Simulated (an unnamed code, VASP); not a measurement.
## Two plane-wave programs on Ta

```xyz
16
Lattice="6.5700 0.0000 0.0000 0.0000 6.5700 0.0000 0.0000 0.0000 21.9099" Properties=species:S:1:pos:R:3 pbc="T T T"
Ta    1.6425    1.6425    4.0000
Ta    1.6425    4.9275    4.0000
Ta    4.9275    1.6425    4.0000
Ta    4.9275    4.9275    4.0000
Ta    0.0000    0.0000    5.6425
Ta    0.0000    3.2850    5.6425
Ta    3.2850    0.0000    5.6425
Ta    3.2850    3.2850    5.6425
Ta    1.6425    1.6425    7.2883
Ta    1.6425    4.9275    7.2883
Ta    4.9275    1.6425    7.2883
Ta    4.9275    4.9275    7.2883
Ta    0.0000    0.0000    8.8099
Ta    0.0000    3.2850    8.8099
Ta    3.2850    0.0000    8.8099
Ta    3.2850    3.2850    8.8099
```

Alike in both runs: task single point; functional PBE; dispersion D3(BJ); k mesh 4 × 4 × 1; occupations gaussian, width 0.1 eV; no spin polarisation.

|  | VASP | unnamed code |
| --- | --- | --- |
| version | VASP 6.6.1 | unnamed code |
| potentials or method | VASP PAW PBE potentials, release 64 (Ta_pv) | scalar-relativistic, plane waves, PAW |
| plane-wave cutoff (eV) | 400 | 420 |
| valence electrons in the cell | 176 | 208 |

```tsv
	VASP	unnamed code	unnamed code less VASP
gap on the k mesh at the Fermi level (eV)	none	none	-
rms of the force components (eV/Å)	0.235	0.232	-0.0027
```

Atom by atom the forces differ by 0.005 eV/Å (rms over components). A gap of «none» marks a metal or a gap that the smearing closes. VASP's potentials hold 176 valence electrons a cell and the unnamed code's 208, so a difference there can come from the potentials and not from the codes. The unnamed code's warnings: vacuum below fermi.

Neither program's run includes spin-orbit coupling.

How long it took:

|  | VASP | unnamed code |
| --- | --- | --- |
| wall time | not given | 27 s |
| run on | 1 core | 4 threads |
| processor | virtual AMD Turin | Arm Neoverse V1 |
| launch command | `mpirun -np 1 vasp_std > vasp.out` | `dft run input.yaml --threads 4 --pin off --max-ram 12288MiB --backend cpu --events-out ev --progress --plain --runs-dir out` |

Each time is that of a single run on a host shared with other jobs, which can slow it. A run may also have computed things that aren't shown. The unnamed code was a development build.
